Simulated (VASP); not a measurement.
# RaSe (F-43m) in VASP: notebook

RaSe is run at these levels: PBE; tasks: single point.

All numbers are computed with VASP 6.6.1; they aren't measurements. Logs are shortened: lines on timing, memory, paths and dates and some standing lists are left out, and cuts for length are marked.

### 1 The cell of the first run

Symmetry: F-43m, No. 216, cubic system. Conventional cell: a = 7.529 Å, b = 7.529 Å, c = 7.529 Å, α = 90.00°, β = 90.00°, γ = 90.00°. Ra (site symmetry -43m) has 4 Se at 3.26 Å within 4.3 Å. Within 4.3 Å of Se (site symmetry -43m) lie 4 Ra at 3.26 Å.

### 2 Single point, PBE (53.34 Å³/atom)

File INCAR:

```
PREC     = Accurate       # precision mode
ENCUT    = 500            # plane-wave cutoff, eV
EDIFF    = 1E-6           # SCF threshold, eV
ISMEAR   = 0              # smearing method
SIGMA    = 0.05           # smearing width, eV
LREAL    = False          # projectors in reciprocal space
LASPH    = True           # aspherical terms in the spheres
NELM     = 120            # most SCF steps
ALGO     = Normal         # electronic algorithm
ISIF     = 2              # what is computed and relaxed
LWAVE    = False          # write WAVECAR
LCHARG   = True           # write CHGCAR
GGA      = PE             # functional
LELF     = True           # ELF
LVHAR    = True         
NBANDS   = 15             # bands
GGA_COMPAT= False
```

File KPOINTS:

```
regular mesh
0
Gamma
  4 4 4
```

File POSCAR:

```
RaSe
1.0
    0.0000000000      3.7644123224      3.7644123224
    3.7644123224      0.0000000000      3.7644123224
    3.7644123224      3.7644123224      0.0000000000
Ra Se
1 1
Direct
    0.0000000000      0.0000000000      0.0000000000
    0.2500000000      0.2500000000      0.2500000000
```

Potentials or basis: VASP PAW PBE potentials, release 64 (Ra_sv, Se).

The run is started by

```bash
$ cat potpaw_PBE.64/Ra_sv/POTCAR potpaw_PBE.64/Se/POTCAR > POTCAR
$ mpirun -np 1 vasp_std > vasp.out
```

OUTCAR:

```text
PREC = Accurate
   ENCUT = 500
   EDIFF = 1E-6
   ISMEAR = 0
   LREAL = False
   LASPH = True
   NELM = 120
   ISIF = 2
   GGA = PE

 ion  position               nearest neighbor table
   1  0.000  0.000  0.000-
   2  0.250  0.250  0.250-

  LATTYP: Found a face centered cubic cell.
 ALAT       =     7.5288246448

  Lattice vectors:

 A1 = (   0.0000000000,   3.7644123224,   3.7644123224)
 A2 = (   3.7644123224,   0.0000000000,   3.7644123224)
 A3 = (   3.7644123224,   3.7644123224,   0.0000000000)

Analysis of symmetry for initial positions (statically):
=====================================================================
 Subroutine PRICEL returns:
 Original cell was already a primitive cell.

 Routine SETGRP: Setting up the symmetry group for a
 face centered cubic supercell.

 Subroutine GETGRP returns: Found 24 space group operations
 (whereof 24 operations were pure point group operations)
 out of a pool of 48 trial point group operations.

The static configuration has the point symmetry T_d .

Analysis of symmetry for dynamics (positions and initial velocities):
=====================================================================
 Subroutine PRICEL returns:
 Original cell was already a primitive cell.

 Routine SETGRP: Setting up the symmetry group for a
 face centered cubic supercell.

 Subroutine GETGRP returns: Found 24 space group operations
 (whereof 24 operations were pure point group operations)
 out of a pool of 48 trial point group operations.

The dynamic configuration has the point symmetry T_d .

 Subroutine INISYM returns: Found 24 space group operations
 (whereof 24 operations are pure point group operations),
 and found     1 'primitive' translations

----------------------------------------------------------------------------------------

                                     Primitive cell

  volume of cell :     106.6895

  direct lattice vectors                    reciprocal lattice vectors
     0.000000000  3.764412322  3.764412322    -0.132822857  0.132822857  0.132822857
     3.764412322  0.000000000  3.764412322     0.132822857 -0.132822857  0.132822857
     3.764412322  3.764412322  0.000000000     0.132822857  0.132822857 -0.132822857

  length of vectors
     5.323682961  5.323682961  5.323682961     0.230055937  0.230055937  0.230055937

  position of ions in fractional coordinates (direct lattice)
     0.000000000  0.000000000  0.000000000
     0.250000000  0.250000000  0.250000000

  ion indices of the primitive-cell ions
   primitive index   ion index
                 1           1
                 2           2

----------------------------------------------------------------------------------------

 KPOINTS: regular mesh

Automatic generation of k-mesh.
 Grid dimensions read from file:
 generate k-points for:    4    4    4

 Generating k-lattice:

  Cartesian coordinates                     Fractional coordinates (reciprocal lattice)
    -0.033205714  0.033205714  0.033205714     0.250000000  0.000000000  0.000000000
     0.033205714 -0.033205714  0.033205714     0.000000000  0.250000000  0.000000000
     0.033205714  0.033205714 -0.033205714     0.000000000  0.000000000  0.250000000

  Length of vectors
     0.057513984  0.057513984  0.057513984

  Shift w.r.t. Gamma in fractional coordinates (k-lattice)
     0.000000000  0.000000000  0.000000000

 Subroutine IBZKPT returns following result:
 ===========================================

 Found      8 irreducible k-points:

 Following reciprocal coordinates:
            Coordinates               Weight
  0.000000  0.000000  0.000000      1.000000
  0.250000  0.000000  0.000000      8.000000
  0.500000  0.000000  0.000000      4.000000
  0.250000  0.250000  0.000000      6.000000
  0.500000  0.250000  0.000000     24.000000
 -0.250000  0.250000  0.000000     12.000000
  0.500000  0.500000  0.000000      3.000000
 -0.250000  0.500000  0.250000      6.000000
   k-points           NKPTS =      8   k-points in BZ     NKDIM =      8   number of bands    NBANDS=     15
   number of dos      NEDOS =    301   number of ions     NIONS =      2
   total plane-waves  NPLWV =  64000
   dimension x,y,z NGX =    40 NGY =   40 NGZ =   40
   dimension x,y,z NGXF=    80 NGYF=   80 NGZF=   80
   ions per type =               1   1
   NGX,Y,Z   is equivalent  to a cutoff of  12.49, 12.49, 12.49 a.u.
   NGXF,Y,Z  is equivalent  to a cutoff of  24.98, 24.98, 24.98 a.u.
 SYSTEM =  unknown system
   PREC   = accura    normal or accurate (medium, high low for compatibility)
   ISTART =      0    job   : 0-new  1-cont  2-samecut
   ICHARG =      2    charge: 1-file 2-atom 10-const
   ISPIN  =      1    spin polarized calculation?
   LNONCOLLINEAR =      F non collinear calculations
   LSORBIT =      F    spin-orbit coupling
   LASPH  =      T    aspherical Exc in radial PAW
   ENCUT  =  500.0 eV  36.75 Ry    6.06 a.u.   9.71  9.71  9.71*2*pi/ulx,y,z
   NELM   =    120;   NELMIN=  2; NELMDL= -5     # of ELM steps
   EDIFF  = 0.1E-05   stopping-criterion for ELM
   LREAL  =      F    real-space projection
   EDIFFG = 0.1E-04   stopping-criterion for IOM
   NSW    =      0    number of steps for IOM
   IBRION =     -1    ionic relax: 0-MD 1-quasi-New 2-CG
   NFREE  =      0    steps in history (QN), initial steepest desc. (CG)
   ISIF   =      2    stress and relaxation
   ISYM   =      2    0-nonsym 1-usesym 2-fastsym
   POTIM  = 0.5000    time-step for ionic-motion
   TEBEG  =    0.0;   TEEND  =   0.0 temperature during run
   PSTRESS=    0.0 pullay stress
   NELECT =      16.0000    total number of electrons
   NUPDOWN=      -1.0000    fix difference up-down
   EMIN   =  10.00;   EMAX   =-10.00  energy-range for DOS
[... 5 lines left out ...]
     AMIX     =   0.40;   BMIX     =  1.00
     AMIX_MAG =   1.60;   BMIX_MAG =  1.00
  volume/ion in A,a.u.               =      53.34       359.99
  Fermi-wavevector in a.u.,A,eV,Ry     =   0.869776  1.643639 10.292958  0.756511
  Thomas-Fermi vector in A             =   1.988647
   LORBIT       =      0    0 simple, 1 ext, 2 COOP (PROOUT), +10 PAW based schemes
   GGA     = PE    functional components
   LHFCALC =     F    Hartree Fock is set to
   AEXX    =    0.0000 exact exchange contribution
   IVDW    =     0    specifies the selected vdW correction
   LEPSILON=     F    determine dielectric tensor
   LRPA    =     F    only Hartree local field effects (RPA)
 non-spin polarized calculation
 Gauss-broadening in eV      SIGMA  =   0.05
  energy-cutoff  :      500.00
  volume of cell :      106.69
 maximum number of plane-waves:      2733
 NGX is ok and might be reduce to    40
   NGX = 19   NGY = 19   NGZ = 19

 number of electron      16.0000001 magnetization

 Free energy of the ion-electron system (eV)
  ---------------------------------------------------
  ext. energy  EPLUGINS =         0.00000000
  ---------------------------------------------------
  free energy    TOTEN  =        -8.22725966 eV

  energy without entropy =       -8.22725966  energy(sigma->0) =       -8.22725966

 E-fermi :   0.5009     XC(G=0):  -6.9710

 val. band max:        0.2182671560   @ k =  -0.2500   0.5000   0.2500
 cond. band min:       2.1977545446   @ k =   0.0000   0.0000   0.0000
 fundamental gap:      1.9794873886
 Fermi energy:         0.5008934886

 k-point     1 :       0.0000    0.0000    0.0000
  band No.  band energies     occupation
      1     -28.2387      2.00000
      2     -10.1437      2.00000
      3      -9.9850      2.00000
      4      -9.9850      2.00000
      5      -9.9850      2.00000
      6      -0.3974      2.00000
      7      -0.3974      2.00000
      8      -0.3974      2.00000
      9       2.1978      0.00000
     10       5.2017      0.00000
     11       5.2017      0.00000
     12       6.6382      0.00000
     13       6.6382      0.00000
     14       6.6382      0.00000
     15       9.3560      0.00000

 k-point     2 :       0.2500    0.0000    0.0000
  band No.  band energies     occupation
      1     -28.2364      2.00000
      2     -10.7272      2.00000
      3     -10.0034      2.00000
      4     -10.0034      2.00000
      5      -9.3793      2.00000
      6      -0.5638      2.00000
      7      -0.2746      2.00000
      8      -0.2746      2.00000
      9       3.3381      0.00000
     10       4.9171      0.00000
     11       4.9171      0.00000
     12       6.1188      0.00000
     13       6.9747      0.00000
     14       7.3672      0.00000
     15       7.3672      0.00000

 k-point     3 :       0.5000    0.0000    0.0000
  band No.  band energies     occupation
      1     -28.2340      2.00000
      2     -10.9872      2.00000
      3     -10.0216      2.00000
      4     -10.0216      2.00000
      5      -9.1047      2.00000
      6      -0.4896      2.00000
      7      -0.1613      2.00000
      8      -0.1613      2.00000
      9       4.3244      0.00000
     10       4.7389      0.00000
     11       5.2650      0.00000
     12       5.2650      0.00000
     13       6.3747      0.00000
     14       6.3747      0.00000
     15       7.9555      0.00000
[... 55 lines left out ...]
 k-point     7 :       0.5000    0.5000    0.0000
  band No.  band energies     occupation
      1     -28.2324      2.00000
      2     -11.0923      2.00000
      3     -10.0748      2.00000
      4     -10.0748      2.00000
      5      -8.8957      2.00000
      6      -0.9411      2.00000
      7       0.2124      2.00000
      8       0.2124      2.00000
      9       3.5255      0.00000
     10       4.4635      0.00000
     11       6.3311      0.00000
     12       6.3311      0.00000
     13       6.5177      0.00000
     14       7.2934      0.00000
     15       7.9268      0.00000

 k-point     8 :      -0.2500    0.5000    0.2500
  band No.  band energies     occupation
      1     -28.2324      2.00000
      2     -11.0765      2.00000
      3     -10.1147      2.00000
      4     -10.0766      2.00000
      5      -8.8686      2.00000
      6      -0.5818      2.00000
      7      -0.2211      2.00000
      8       0.2183      2.00000
      9       3.5107      0.00000
     10       4.4044      0.00000
     11       5.9452      0.00000
     12       6.2311      0.00000
     13       7.1938      0.00000
     14       7.5598      0.00000
     15       7.6432      0.00000

------------------------ aborting loop because EDIFF is reached ----------------------------------------

  FORCE on cell =-STRESS in cart. coord.  units (eV):
  Direction    XX          YY          ZZ          XY          YZ          ZX
  --------------------------------------------------------------------------------------
  -------------------------------------------------------------------------------------
  Total        0.0039019      0.0039019      0.0039019      0.0000000      0.0000000      0.0000000
  in kB        0.0585951      0.0585951      0.0585951      0.0000000      0.0000000      0.0000000
  external PRESSURE =       0.0585951 kB  Pullay stress =       0.0000000 kB

 VOLUME and BASIS-vectors are now :
 -----------------------------------------------------------------------------
  energy-cutoff  :      500.00
  volume of cell :      106.69
      direct lattice vectors                 reciprocal lattice vectors
     0.000000000  3.764412322  3.764412322    -0.132822857  0.132822857  0.132822857
     3.764412322  0.000000000  3.764412322     0.132822857 -0.132822857  0.132822857
     3.764412322  3.764412322  0.000000000     0.132822857  0.132822857 -0.132822857

 POSITION                                       TOTAL-FORCE (eV/Angst)
 -----------------------------------------------------------------------------------
      0.00000      0.00000      0.00000         0.000000      0.000000     -0.000000
      1.88221      1.88221      1.88221        -0.000000     -0.000000      0.000000
 -----------------------------------------------------------------------------------
    total drift:                                0.000000      0.000000      0.000000

  FREE ENERGIE OF THE ION-ELECTRON SYSTEM (eV)
  ---------------------------------------------------
  free  energy   TOTEN  =        -8.2272596565 eV

  energy  without entropy=       -8.2272596565  energy(sigma->0) =       -8.22725966
```

Wall time 33 s (1 thread of Intel Xeon Platinum 8259CL at 2.50GHz (Skylake/Cascade Lake), shared host); peak memory 0.24 GiB.

Results:

| Quantity | Value |
| --- | --- |
| Free energy | -8.2273 eV |
| Pressure | 0.0 GPa |
| Band gap on the k mesh | 1.98 eV (least direct gap 2.60 eV) |

Caveat: spin-orbit coupling is left out, which moves the levels of the heavy elements. A k mesh can miss the band edges.

### 3 Single point, PBE (57.47 Å³/atom)

This run uses another cell than the first one, of 57.47 Å³/atom.

File INCAR:

```
SYSTEM = RaSe
ALGO = Normal
EDIFF = 1E-6
ENCUT = 500
GGA = PE
GGA_COMPAT = .False.
ISIF = 2
ISMEAR = 0
LASPH = .True.
LCHARG = .False.
LREAL = .False.
LWAVE = .False.
NBANDS = 15
NELM = 120
PREC = Accurate
SIGMA = 0.05
```

File KPOINTS:

```
k-points
0
Gamma
  4 4 4
  0 0 0
```

File POSCAR:

```
RaSe
1.0
    0.0000000000      3.8590495024      3.8590495024
    3.8590495024      0.0000000000      3.8590495024
    3.8590495024      3.8590495024      0.0000000000
Ra Se
1 1
Direct
    0.0000000000      0.0000000000      0.0000000000
    0.2500000000      0.2500000000      0.2500000000
```

Potentials or basis: VASP PAW PBE potentials, release 64 (Ra_sv, Se).

The run is started by

```bash
$ cat potpaw_PBE.64/Ra_sv/POTCAR potpaw_PBE.64/Se/POTCAR > POTCAR
$ mpirun -np 1 vasp_std > vasp.out
```

Wall time 32 s (1 thread of Intel Xeon Platinum 8259CL at 2.50GHz (Skylake/Cascade Lake), shared host); peak memory 0.25 GiB.

Results (log left out):

```
Free energy            : -8.1898 eV
Pressure               : -1.4 GPa
Band gap on the k mesh : 1.90 eV (least direct gap 2.41 eV)
```

Levels at points of the mesh, in eV from the valence-band top:
```csv
k point,band 4,band 5,band 6,band 7,band 8,band 9,band 10,band 11,band 12,band 13
"(0.00, 0.00, 0.00)",-10.39,-10.25,-0.50,-0.50,-0.50,1.90,4.88,4.88,6.24,6.24
"(0.50, 0.00, 0.00)",-10.41,-9.49,-0.66,-0.30,-0.30,3.99,4.39,4.92,4.92,5.96
"(0.50, 0.50, 0.00)",-10.45,-9.32,-1.02,-0.01,-0.01,3.29,4.17,5.92,5.92,6.05
```

Caveat: spin-orbit coupling is left out, which moves the levels of the heavy elements. A k mesh can miss the band edges.

### 4 Single point, PBE (60.49 Å³/atom)

This run uses another cell than the first one, of 60.49 Å³/atom.

File INCAR:

```
PREC = Accurate ; ENCUT = 500
EDIFF = 1E-6 ; ISMEAR = 0
SIGMA = 0.05 ; LREAL = False
LASPH = True ; NELM = 120
ALGO = Normal ; ISIF = 2
LWAVE = False ; LCHARG = False
GGA = PE ; NBANDS = 15
GGA_COMPAT = False
```

File KPOINTS:

```
regular mesh
0
Gamma
  4 4 4
```

File POSCAR:

```
RaSe
1.0
    0.0000000000      3.9255979165      3.9255979165
    3.9255979165      0.0000000000      3.9255979165
    3.9255979165      3.9255979165      0.0000000000
Ra Se
1 1
Direct
    0.0000000000      0.0000000000      0.0000000000
    0.2500000000      0.2500000000      0.2500000000
```

The run is started by

```bash
$ cat potpaw_PBE.64/Ra_sv/POTCAR potpaw_PBE.64/Se/POTCAR > POTCAR
$ mpirun -np 1 vasp_std > vasp.out
```

It took 28 s on 1 thread of Intel Xeon Platinum 8259CL at 2.50GHz (Skylake/Cascade Lake), shared host; peak memory 0.24 GiB.

The run converged. Its results:

```
Free energy            : -8.1235 eV
Pressure               : -2.1 GPa
Band gap on the k mesh : 1.84 eV (least direct gap 2.28 eV)
```

Levels at points of the mesh, in eV from the valence-band top:
```tsv
k point	band 6	band 7	band 8	band 9	band 10	band 11
(0.00, 0.00, 0.00)	-0.43	-0.43	-0.43	1.84	4.79	4.79
(0.50, 0.00, 0.00)	-0.62	-0.26	-0.26	3.90	4.30	4.83
(0.50, 0.50, 0.00)	-0.93	-0.01	-0.01	3.26	4.11	5.77
```

Caveat: spin-orbit coupling is left out, which moves the levels of the heavy elements. A k mesh can miss the band edges.

### 5 Single point, PBE (63.68 Å³/atom)

This run uses another cell than the first one, of 63.68 Å³/atom.

File INCAR:

```
SYSTEM = RaSe
PREC = Accurate
ENCUT = 500
EDIFF = 1E-6
ISMEAR = 0
SIGMA = 0.05
LREAL = .FALSE.
LASPH = .TRUE.
NELM = 120
ALGO = Normal
ISIF = 2
LWAVE = .FALSE.
LCHARG = .FALSE.
GGA = PE
NBANDS = 15
GGA_COMPAT = .FALSE.
```

File KPOINTS:

```
Automatic mesh
0
G
  4 4 4
  0 0 0
```

File POSCAR:

```
RaSe
1.0
    0.0000000000      3.9932939426      3.9932939426
    3.9932939426      0.0000000000      3.9932939426
    3.9932939426      3.9932939426      0.0000000000
Ra Se
1 1
Direct
    0.0000000000      0.0000000000      0.0000000000
    0.2500000000      0.2500000000      0.2500000000
```

The run is started by

```bash
$ cat potpaw_PBE.64/Ra_sv/POTCAR potpaw_PBE.64/Se/POTCAR > POTCAR
$ mpirun -np 1 vasp_std > vasp.out
```

Run time: 35 s. Hardware: 1 thread of Intel Xeon Platinum 8259CL at 2.50GHz (Skylake/Cascade Lake), shared host; peak memory 0.26 GiB.

The run converged. Its results:

| Quantity | Value |
| --- | --- |
| Free energy | -8.0285 eV |
| Pressure | -2.7 GPa |
| Band gap on the k mesh | 1.78 eV (least direct gap 2.16 eV) |

Levels at points of the mesh, in eV from the valence-band top:
```
           k point  band 4  band 5  band 6  band 7  band 8  band 9  band 10  band 11  band 12  band 13
(0.00, 0.00, 0.00)  -10.68  -10.13   -0.38   -0.38   -0.38    1.78     4.70     4.70     5.96     5.96
(0.50, 0.00, 0.00)  -10.70   -9.68   -0.59   -0.22   -0.22    3.79     4.20     4.73     4.73     5.67
(0.50, 0.50, 0.00)  -10.72   -9.56   -0.86    0.00    0.00    3.23     4.04     5.62     5.62     5.70
```

Caveat: spin-orbit coupling is left out, which moves the levels of the heavy elements. A k mesh can miss the band edges.

### 6 Single point, PBE (51.21 Å³/atom)

This run uses another cell than the first one, of 51.21 Å³/atom.

File INCAR:

```
PREC = Accurate
ENCUT = 500
EDIFF = 1E-6
ISMEAR = 0
SIGMA = 0.05
LREAL = F
LASPH = T
NELM = 120
ALGO = Normal
ISIF = 2
LWAVE = F
LCHARG = T
GGA = PE
LELF = T
LVHAR = T
NBANDS = 15
GGA_COMPAT = F
```

File KPOINTS:

```
Automatic mesh
0
Gamma
  6 6 6
```

File POSCAR:

```
RaSe
1.0
    0.0000000000      3.7135356489      3.7135356489
    3.7135356489      0.0000000000      3.7135356489
    3.7135356489      3.7135356489      0.0000000000
Ra Se
1 1
Direct
    0.0000000000      0.0000000000      0.0000000000
    0.2500000000      0.2500000000      0.2500000000
```

Potentials or basis: VASP PAW PBE potentials, release 64 (Ra_sv, Se).

The run is started by

```bash
$ cat potpaw_PBE.64/Ra_sv/POTCAR potpaw_PBE.64/Se/POTCAR > POTCAR
$ mpirun -np 1 vasp_std > vasp.out
```

It took 59 s on 1 thread of Intel Xeon Platinum 8259CL at 2.50GHz (Skylake/Cascade Lake), shared host; peak memory 0.26 GiB.

It converged, with:

- Free energy: -8.2145 eV
- Pressure: 1.0 GPa
- Band gap on the k mesh: 2.02 eV (least direct gap 2.70 eV)

Levels at points of the mesh, in eV from the valence-band top:
```csv
k point,band 4,band 5,band 6,band 7,band 8,band 9,band 10,band 11,band 12,band 13
"(0.00, 0.00, 0.00)",-10.11,-10.11,-0.69,-0.69,-0.69,2.02,5.03,5.03,6.50,6.50
"(0.50, 0.00, 0.00)",-10.16,-9.23,-0.73,-0.43,-0.43,4.16,4.58,5.11,5.11,6.25
"(0.50, 0.50, 0.00)",-10.22,-8.99,-1.24,0.00,0.00,3.31,4.28,6.21,6.21,6.43
```

Caveat: spin-orbit coupling is left out, which moves the levels of the heavy elements. A k mesh can miss the band edges.

### 7 Overview

| cell | k mesh | gap on the mesh (eV) | pressure (GPa) |
| --- | --- | --- | --- |
| a = 5.324 Å, angles 60.0°, 2 atoms | 4 × 4 × 4 | 1.98 | 0.0 |
| a = 5.458 Å, angles 60.0°, 2 atoms | 4 × 4 × 4 | 1.90 | -1.4 |
| a = 5.552 Å, angles 60.0°, 2 atoms | 4 × 4 × 4 | 1.84 | -2.1 |
| a = 5.647 Å, angles 60.0°, 2 atoms | 4 × 4 × 4 | 1.78 | -2.7 |
| a = 5.252 Å, angles 60.0°, 2 atoms | 6 × 6 × 6 | 2.02 | 1.0 |

Alike in all rows: task single point; level PBE; potentials or basis VASP PAW PBE potentials, release 64 (Ra_sv, Se); no spin polarisation; cutoff (eV) 500; smearing gaussian 0.05 eV.

Caveats: spin-orbit coupling is left out, which moves the levels of the heavy elements.

Total energies depend on the potentials used, so only differences within one code and one set of settings carry meaning.
